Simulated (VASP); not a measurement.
# SnO2 (P4_2/mnm) in VASP: single point with PBE

Aim: the single point of SnO2 with PBE.

All numbers are computed with VASP 6.6.1; they aren't measurements. Logs are shortened: lines on timing, memory, paths and dates and some standing lists are left out, and cuts for length are marked.

## 1. The cell of the first run

It takes space group P4_2/mnm (No. 136, tetragonal). The conventional cell has a = 4.738 Å, b = 4.738 Å, c = 3.187 Å, α = 90.00°, β = 90.00°, γ = 90.00°. Within 2.7 Å of Sn (site symmetry mmm) lie 6 O at 2.05 to 2.06 Å. O (site symmetry m2m) has 3 Sn at 2.05 to 2.06 Å and 1 O at 2.59 Å within 2.7 Å.

## 2. Single point, PBE

INCAR reads:

```
ALGO = Normal ; EDIFF = 1E-6
ENCUT = 600 ; GGA = PE
GGA_COMPAT = F ; ISIF = 2
ISMEAR = 0 ; LASPH = T
LCHARG = F ; LREAL = F
LWAVE = F ; NBANDS = 35
NELM = 120 ; PREC = Accurate
SIGMA = 0.01
```

KPOINTS reads:

```
k-points
0
Gamma
  5 5 7
```

POSCAR reads:

```
SnO2
1.0
    4.7380000000      0.0000000000      0.0000000000
    0.0000000000      4.7380000000      0.0000000000
    0.0000000000      0.0000000000      3.1865000000
Sn O
2 4
Direct
    0.0000000000      0.0000000000      0.0000000000
    0.5000000000      0.5000000000      0.5000000000
    0.3071000000      0.3071000000      0.0000000000
    0.1929000000      0.8071000000      0.5000000000
    0.6929000000      0.6929000000      0.0000000000
    0.8071000000      0.1929000000      0.5000000000
```

Potentials or basis: VASP PAW PBE potentials, release 64 (Sn_d, O).

Command:

```console
$ cat potpaw_PBE.64/Sn_d/POTCAR potpaw_PBE.64/O/POTCAR > POTCAR
$ mpirun -np 1 vasp_std > vasp.out
```

OUTCAR:

```text
EDIFF = 1E-6
   ENCUT = 600
   GGA = PE
   ISIF = 2
   ISMEAR = 0
   LASPH = T
   LREAL = F
   NELM = 120
   PREC = Accurate

 ion  position               nearest neighbor table
   1  0.000  0.000  0.000-   4 2.05   6 2.05   4 2.05   6 2.05   5 2.06   3 2.06   2 3.71   2 3.71
                             2 3.71   2 3.71   2 3.71   2 3.71   2 3.71   2 3.71
   2  0.500  0.500  0.500-   3 2.05   5 2.05   3 2.05   5 2.05   4 2.06   6 2.06   1 3.71   1 3.71
                             1 3.71   1 3.71   1 3.71   1 3.71   1 3.71   1 3.71
   3  0.307  0.307  0.000-   2 2.05   2 2.05   1 2.06
   4  0.193  0.807  0.500-   1 2.05   1 2.05   2 2.06
   5  0.693  0.693  0.000-   2 2.05   2 2.05   1 2.06
   6  0.807  0.193  0.500-   1 2.05   1 2.05   2 2.06

  LATTYP: Found a simple tetragonal cell.
 ALAT       =     4.7380000000
 C/A-ratio  =     0.6725411566

  Lattice vectors:

 A1 = (   4.7380000000,   0.0000000000,   0.0000000000)
 A2 = (   0.0000000000,   4.7380000000,   0.0000000000)
 A3 = (   0.0000000000,   0.0000000000,   3.1865000000)

Analysis of symmetry for initial positions (statically):
=====================================================================
 Subroutine PRICEL returns:
 Original cell was already a primitive cell.

 Routine SETGRP: Setting up the symmetry group for a
 simple tetragonal supercell.

 Subroutine GETGRP returns: Found 16 space group operations
 (whereof  8 operations were pure point group operations)
 out of a pool of 16 trial point group operations.

The static configuration has the point symmetry D_2h.
 The point group associated with its full space group is D_4h.

Analysis of symmetry for dynamics (positions and initial velocities):
=====================================================================
 Subroutine PRICEL returns:
 Original cell was already a primitive cell.

 Routine SETGRP: Setting up the symmetry group for a
 simple tetragonal supercell.

 Subroutine GETGRP returns: Found 16 space group operations
 (whereof  8 operations were pure point group operations)
 out of a pool of 16 trial point group operations.

The dynamic configuration has the point symmetry D_2h.
 The point group associated with its full space group is D_4h.

 Subroutine INISYM returns: Found 16 space group operations
 (whereof  8 operations are pure point group operations),
 and found     1 'primitive' translations

----------------------------------------------------------------------------------------

                                     Primitive cell

  volume of cell :      71.5326

  direct lattice vectors                    reciprocal lattice vectors
     4.738000000  0.000000000  0.000000000     0.211059519  0.000000000  0.000000000
     0.000000000  4.738000000  0.000000000     0.000000000  0.211059519  0.000000000
     0.000000000  0.000000000  3.186500000     0.000000000  0.000000000  0.313823945

  length of vectors
     4.738000000  4.738000000  3.186500000     0.211059519  0.211059519  0.313823945

  position of ions in fractional coordinates (direct lattice)
     0.000000000  0.000000000  0.000000000
     0.500000000  0.500000000  0.500000000
     0.307100000  0.307100000  0.000000000
     0.192900000  0.807100000  0.500000000
     0.692900000  0.692900000  0.000000000
     0.807100000  0.192900000  0.500000000

  ion indices of the primitive-cell ions
   primitive index   ion index
                 1           1
                 2           2
                 3           3
                 4           4
                 5           5
                 6           6

----------------------------------------------------------------------------------------

 KPOINTS: k-points

Automatic generation of k-mesh.
 Grid dimensions read from file:
 generate k-points for:    5    5    7

 Generating k-lattice:

  Cartesian coordinates                     Fractional coordinates (reciprocal lattice)
     0.042211904  0.000000000  0.000000000     0.200000000  0.000000000  0.000000000
     0.000000000  0.042211904  0.000000000     0.000000000  0.200000000  0.000000000
     0.000000000  0.000000000  0.044831992     0.000000000  0.000000000  0.142857143

  Length of vectors
     0.042211904  0.042211904  0.044831992

  Shift w.r.t. Gamma in fractional coordinates (k-lattice)
     0.000000000  0.000000000  0.000000000

 Subroutine IBZKPT returns following result:
 ===========================================

 Found     24 irreducible k-points:

 Following reciprocal coordinates:
            Coordinates               Weight
  0.000000  0.000000  0.000000      1.000000
  0.200000  0.000000  0.000000      4.000000
  0.400000  0.000000  0.000000      4.000000
  0.200000  0.200000  0.000000      4.000000
  0.400000  0.200000  0.000000      8.000000
  0.400000  0.400000  0.000000      4.000000
[... 16 lines left out ...]
  0.400000  0.200000  0.428571     16.000000
  0.400000  0.400000  0.428571      8.000000
   k-points           NKPTS =     24   k-points in BZ     NKDIM =     24   number of bands    NBANDS=     35
   number of dos      NEDOS =    301   number of ions     NIONS =      6
   total plane-waves  NPLWV =  44800
   dimension x,y,z NGX =    40 NGY =   40 NGZ =   28
   dimension x,y,z NGXF=    80 NGYF=   80 NGZF=   56
   ions per type =               2   4
   NGX,Y,Z   is equivalent  to a cutoff of  14.04, 14.04, 14.61 a.u.
   NGXF,Y,Z  is equivalent  to a cutoff of  28.07, 28.07, 29.22 a.u.
 SYSTEM =  unknown system
   PREC   = accura    normal or accurate (medium, high low for compatibility)
   ISTART =      0    job   : 0-new  1-cont  2-samecut
   ICHARG =      2    charge: 1-file 2-atom 10-const
   ISPIN  =      1    spin polarized calculation?
   LNONCOLLINEAR =      F non collinear calculations
   LSORBIT =      F    spin-orbit coupling
   LASPH  =      T    aspherical Exc in radial PAW
   ENCUT  =  600.0 eV  44.10 Ry    6.64 a.u.   9.46  9.46  6.36*2*pi/ulx,y,z
   NELM   =    120;   NELMIN=  2; NELMDL= -5     # of ELM steps
   EDIFF  = 0.1E-05   stopping-criterion for ELM
   LREAL  =      F    real-space projection
   EDIFFG = 0.1E-04   stopping-criterion for IOM
   NSW    =      0    number of steps for IOM
   IBRION =     -1    ionic relax: 0-MD 1-quasi-New 2-CG
   NFREE  =      0    steps in history (QN), initial steepest desc. (CG)
   ISIF   =      2    stress and relaxation
   ISYM   =      2    0-nonsym 1-usesym 2-fastsym
   POTIM  = 0.5000    time-step for ionic-motion
   TEBEG  =    0.0;   TEEND  =   0.0 temperature during run
   PSTRESS=    0.0 pullay stress
   NELECT =      52.0000    total number of electrons
   NUPDOWN=      -1.0000    fix difference up-down
   EMIN   =  10.00;   EMAX   =-10.00  energy-range for DOS
   EFERMI =   0.00;   METHOD = LEGACY
   ISMEAR =     0;   SIGMA  =   0.01  broadening in eV -4-tet -1-fermi 0-gaus
   EFERMI_NEDOS =   21; number of points for ismear=-14 and -15
   IALGO  =     38    algorithm
   IMIX   =      4    mixing-type and parameters
     AMIX     =   0.40;   BMIX     =  1.00
     AMIX_MAG =   1.60;   BMIX_MAG =  1.00
  volume/ion in A,a.u.               =      11.92        80.45
  Fermi-wavevector in a.u.,A,eV,Ry     =   1.472000  2.781677 29.480903  2.166785
  Thomas-Fermi vector in A             =   2.587068
   LORBIT       =      0    0 simple, 1 ext, 2 COOP (PROOUT), +10 PAW based schemes
   GGA     = PE    functional components
   LHFCALC =     F    Hartree Fock is set to
   AEXX    =    0.0000 exact exchange contribution
   IVDW    =     0    specifies the selected vdW correction
   LEPSILON=     F    determine dielectric tensor
   LRPA    =     F    only Hartree local field effects (RPA)
 non-spin polarized calculation
 Gauss-broadening in eV      SIGMA  =   0.01
  energy-cutoff  :      600.00
  volume of cell :       71.53
 maximum number of plane-waves:      2409
 NGX is ok and might be reduce to    40

 number of electron      52.0000000 magnetization

 Free energy of the ion-electron system (eV)
  ---------------------------------------------------
  ext. energy  EPLUGINS =         0.00000000
  ---------------------------------------------------
  free energy    TOTEN  =       -37.16949862 eV

  energy without entropy =      -37.16949862  energy(sigma->0) =      -37.16949862

 E-fermi :   6.1869     XC(G=0): -11.2574

 val. band max:        6.1414440765   @ k =   0.0000   0.0000   0.0000
 cond. band min:       7.4144944947   @ k =   0.0000   0.0000   0.0000
 fundamental gap:      1.2730504182
 Fermi energy:         6.1869230076

 k-point     1 :       0.0000    0.0000    0.0000
  band No.  band energies     occupation
      1     -14.9641      2.00000
      2     -14.1860      2.00000
      3     -13.9025      2.00000
      4     -13.8805      2.00000
      5     -13.8805      2.00000
      6     -13.8005      2.00000
[... 27 lines left out ...]
     34      18.2517      0.00000
     35      18.7775      0.00000

 k-point     2 :       0.2000    0.0000    0.0000
  band No.  band energies     occupation
      1     -14.9025      2.00000
      2     -14.2560      2.00000
      3     -13.9026      2.00000
      4     -13.8779      2.00000
      5     -13.8778      2.00000
      6     -13.8519      2.00000
[... 27 lines left out ...]
     34      18.2880      0.00000
     35      18.7291      0.00000

 k-point     3 :       0.4000    0.0000    0.0000
  band No.  band energies     occupation
      1     -14.7267      2.00000
      2     -14.4756      2.00000
      3     -13.9023      2.00000
      4     -13.8950      2.00000
      5     -13.8736      2.00000
      6     -13.8734      2.00000
[... 27 lines left out ...]
     34      18.5413      0.00000
     35      18.6881      0.00000

 k-point     4 :       0.2000    0.2000    0.0000
  band No.  band energies     occupation
      1     -14.8611      2.00000
      2     -14.3376      2.00000
      3     -13.9024      2.00000
      4     -13.8813      2.00000
      5     -13.8732      2.00000
      6     -13.8684      2.00000
[... 27 lines left out ...]
     34      18.2944      0.00000
     35      18.6384      0.00000

 k-point     5 :       0.4000    0.2000    0.0000
  band No.  band energies     occupation
      1     -14.7347      2.00000
      2     -14.5367      2.00000
      3     -13.8961      2.00000
      4     -13.8849      2.00000
      5     -13.8790      2.00000
      6     -13.8740      2.00000
[... 638 lines left out ...]
 k-point    22 :       0.2000    0.2000    0.4286
  band No.  band energies     occupation
      1     -14.8510      2.00000
      2     -14.6799      2.00000
      3     -14.2392      2.00000
      4     -13.9014      2.00000
      5     -13.7419      2.00000
      6     -13.7380      2.00000
[... 27 lines left out ...]
     34      18.2662      0.00000
     35      18.9573      0.00000

 k-point    23 :       0.4000    0.2000    0.4286
  band No.  band energies     occupation
      1     -14.8535      2.00000
      2     -14.7645      2.00000
      3     -14.1095      2.00000
      4     -13.9316      2.00000
      5     -13.7430      2.00000
      6     -13.7388      2.00000
[... 27 lines left out ...]
     34      18.1612      0.00000
     35      18.6777      0.00000

 k-point    24 :       0.4000    0.4000    0.4286
  band No.  band energies     occupation
      1     -14.7679      2.00000
      2     -14.6877      2.00000
      3     -14.2352      2.00000
      4     -14.1087      2.00000
      5     -13.7375      2.00000
      6     -13.7359      2.00000
[... 27 lines left out ...]
     34      17.6404      0.00000
     35      19.0453      0.00000

------------------------ aborting loop because EDIFF is reached ----------------------------------------

  FORCE on cell =-STRESS in cart. coord.  units (eV):
  Direction    XX          YY          ZZ          XY          YZ          ZX
  --------------------------------------------------------------------------------------
  -------------------------------------------------------------------------------------
  Total        4.6906755      4.6906755      6.1520514      0.0000000      0.0000000      0.0000000
  in kB      105.0610982    105.0610982    137.7927926      0.0000000      0.0000000      0.0000000
  external PRESSURE =     115.9716630 kB  Pullay stress =       0.0000000 kB

 VOLUME and BASIS-vectors are now :
 -----------------------------------------------------------------------------
  energy-cutoff  :      600.00
  volume of cell :       71.53
      direct lattice vectors                 reciprocal lattice vectors
     4.738000000  0.000000000  0.000000000     0.211059519  0.000000000  0.000000000
     0.000000000  4.738000000  0.000000000     0.000000000  0.211059519  0.000000000
     0.000000000  0.000000000  3.186500000     0.000000000  0.000000000  0.313823945

 POSITION                                       TOTAL-FORCE (eV/Angst)
 -----------------------------------------------------------------------------------
      0.00000      0.00000      0.00000         0.000000      0.000000     -0.000000
      2.36900      2.36900      1.59325         0.000000      0.000000     -0.000000
      1.45504      1.45504      0.00000        -0.207448     -0.207448      0.000000
      0.91396      3.82404      1.59325         0.207448     -0.207448     -0.000000
      3.28296      3.28296      0.00000         0.207448      0.207448     -0.000000
      3.82404      0.91396      1.59325        -0.207448      0.207448     -0.000000
 -----------------------------------------------------------------------------------
    total drift:                               -0.000000     -0.000000      0.000000

  FREE ENERGIE OF THE ION-ELECTRON SYSTEM (eV)
  ---------------------------------------------------
  free  energy   TOTEN  =       -37.1694986235 eV

  energy  without entropy=      -37.1694986235  energy(sigma->0) =      -37.16949862
```

It took 1.8 min on 1 thread of Intel Xeon 8481C, shared host; peak memory 0.23 GiB.

Results:

- Free energy: -37.1695 eV
- Pressure: 11.6 GPa
- Largest force: 0.293 eV/Å
- Band gap on the k mesh: 1.27 eV

Forces on the atoms (eV/Å):
```
Sn   0.000  0.000  0.000
Sn   0.000  0.000  0.000
O   -0.207 -0.207  0.000
O    0.207 -0.207  0.000
O    0.207  0.207  0.000
O   -0.207  0.207  0.000
```

Stress tensor (GPa, compression positive):
```
10.51  0.00  0.00
 0.00 10.51  0.00
 0.00  0.00 13.78
```

Caveat: the cell stands under pressure; spin-orbit coupling is left out, which moves the levels of the heavy elements.
